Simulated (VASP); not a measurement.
## N2: single point with PBE+D3(BJ)

The system is N2, in a box.

```
N
1.0
     6.20116    0.00000    0.00000
    -3.10058    5.37036    0.00000
     0.00000    0.00000   24.73463
N
2
Cartesian
  -1.5388 3.5302 17.1256
  -1.5351 4.6263 17.0099
```

| Property | Result |
| --- | --- |
| Program | VASP 6.6.1 |
| Task | single point |
| Functional | PBE |
| Dispersion | D3(BJ) |
| Potentials or basis | VASP PAW PBE potentials, release 64 (N) |
| Cutoff | 520 eV |
| k mesh | 4 × 4 × 1 |
| Occupations | gaussian, width 0.1 eV |
| Spin | no spin polarisation |
| Dipole correction | yes |
| Further INCAR settings | ALGO = Normal; EDIFF = 1e-06; NBANDS = 12; NELMDL = -8 |

```json
{
 "Largest force": "1.738 eV/Å",
 "Gap between the frontier levels": "8.15 eV",
 "Dispersion energy per atom": "-0.008 eV"
}
```

Forces on the atoms (eV/Å):
```
N   -0.006 -1.728  0.183
N    0.006  1.728 -0.183
```

Levels at points of the mesh, in eV from the valence-band top:
| k point | band 1 | band 2 | band 3 | band 4 | band 5 | band 6 | band 7 | band 8 | band 9 | band 10 |
| --- | --- | --- | --- | --- | --- | --- | --- | --- | --- | --- |
| (0.00, 0.00, 0.00) | -18.17 | -3.27 | -1.44 | -1.43 | -0.03 | 8.15 | 8.21 | 9.60 | 10.14 | 10.23 |
| (0.50, 0.00, 0.00) | -18.17 | -3.28 | -1.44 | -1.44 | -0.01 | 8.15 | 8.19 | 10.57 | 11.03 | 11.37 |
| (0.00, 0.50, 0.00) | -18.17 | -3.29 | -1.44 | -1.44 | 0.00 | 8.15 | 8.26 | 10.65 | 10.69 | 11.39 |
| (0.50, 0.50, 0.00) | -18.17 | -3.28 | -1.44 | -1.44 | -0.01 | 8.15 | 8.19 | 10.57 | 11.03 | 11.37 |

Wall time 4.1 min on 1 thread of Oxide Virtual Turin-like Processor (shared host), peak memory 0.77 GiB.

Caveat: the standard files for N, O and F lose accuracy on very short bonds.
